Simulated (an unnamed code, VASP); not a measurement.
CaH3 in VASP and in the unnamed code

```
CELL_PARAMETERS angstrom
5.63497 0.00000 0.00000
0.00000 5.63497 0.00000
0.00000 0.00000 4.26131
ATOMIC_POSITIONS crystal
Ca 0.50000 0.50000 0.00000
Ca 0.00000 0.00000 0.00000
H 0.94416 0.44416 0.00000
H 0.55584 0.94416 0.00000
H 0.50000 0.50000 0.50000
H 0.05584 0.55584 0.00000
H 0.44416 0.05584 0.00000
H 0.00000 0.00000 0.50000
```

Alike in both runs: functional PBE; k mesh 6 × 6 × 8; occupations gaussian, width 0.1 eV; no spin polarisation.

The unnamed code relaxed the structure, and its values are those at the end. VASP's run is a single point on that final structure, the one shown.

```csv
,VASP,unnamed code
version,VASP 6.6.1,unnamed code
potentials or method,"VASP PAW PBE potentials, release 64 (Ca_sv, H)","scalar-relativistic, plane waves, PAW"
plane-wave cutoff (eV),520,420
valence electrons in the cell,26,26
```

|  | VASP | unnamed code | unnamed code less VASP |
| --- | --- | --- | --- |
| gap on the k mesh at the Fermi level (eV) | none | none | - |
| pressure (GPa) | 0.0 | 0.0 | +0.03 |

A gap of «none» marks a metal or a gap that the smearing closes.

Time and hardware:

- unnamed code: 181 s of wall time on 1 thread of an Arm Neoverse V1, started by `dft run input.yaml --threads 1 --pin off --max-ram 2048MiB --backend cpu --events-out ev --progress --plain --runs-dir out`.

Each time is that of a single run on a host shared with other jobs, which can slow it. The unnamed code's time covers its whole relaxation, of 15 steps. The unnamed code was a development build.
